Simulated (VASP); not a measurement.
Wanted: the native input for a VASP 6.6.1 run.

| Quantity | Value |
| --- | --- |
| Task | single point |
| Functional | PBE |
| Potentials or basis | VASP PAW PBE potentials, release 64 (Al, As, In_d, P) |
| Cutoff | 400 eV |
| k mesh | 6 × 4 × 4 |
| Occupations | gaussian, width 0.03 eV |
| Spin | no spin polarisation |
| Dipole correction | no |
| Further INCAR settings | ALGO = Normal; EDIFF = 1e-06; NBANDS = 36 |

The structure of AlInAsP lies in POSCAR:

```
AlInAsP
1.0
    4.2141259796      0.0000000000      0.0000000000
    0.0000000000      5.9596741394      0.0000000000
    0.0000000000      0.0000000000      8.1457794454
Al As In P
2 2 2 2
Direct
    0.0000000000     -0.0081296456     -0.0028010150
    0.5000000000      0.4918703544      0.2455523940
    0.5000000000      0.2283249536      0.0069984609
    0.0000000000      0.7283249536      0.2357529182
    0.0000000000      0.0121266051      0.4923843932
    0.5000000000      0.5121266051      0.7503669859
    0.5000000000      0.2676780869      0.4875929742
    0.0000000000      0.7676780869      0.7551584049
```

One way to write it, as run:

INCAR

```
SYSTEM = AlInAsP
PREC     = Accurate       ! precision mode
ENCUT    = 400            ! plane-wave cutoff, eV
EDIFF    = 1E-6           ! SCF threshold, eV
ISMEAR   = 0              ! smearing method
SIGMA    = 0.03           ! smearing width, eV
LREAL    = .FALSE.        ! projectors in reciprocal space
LASPH    = .TRUE.         ! aspherical terms in the spheres
NELM     = 120            ! most SCF steps
ALGO     = Normal         ! electronic algorithm
ISIF     = 2              ! what is computed and relaxed
LWAVE    = .FALSE.        ! write WAVECAR
LCHARG   = .TRUE.         ! write CHGCAR
GGA      = PE             ! functional
LELF     = .TRUE.         ! ELF
LVHAR    = .TRUE.       
NBANDS   = 36             ! bands
GGA_COMPAT= .FALSE.
```

KPOINTS

```
Automatic mesh
0
G
  6 4 4
  0 0 0
```

Potentials or basis: VASP PAW PBE potentials, release 64 (Al, As, In_d, P).

The run is started by

```sh
$ cat potpaw_PBE.64/Al/POTCAR potpaw_PBE.64/As/POTCAR potpaw_PBE.64/In_d/POTCAR potpaw_PBE.64/P/POTCAR > POTCAR
$ mpirun -np 1 vasp_std > vasp.out
```

Results of the run:

* Pressure: -1.7 GPa
* Largest force: 0.010 eV/Å
* Band gap on the k mesh: 0.80 eV

Caveat: semilocal functionals underestimate gaps, and a narrow one can read as zero; spin-orbit coupling is left out, which moves the levels of the heavy elements.

It took 5.2 min on 1 thread of Intel Xeon 8259CL (shared host), peak memory 0.34 GiB.
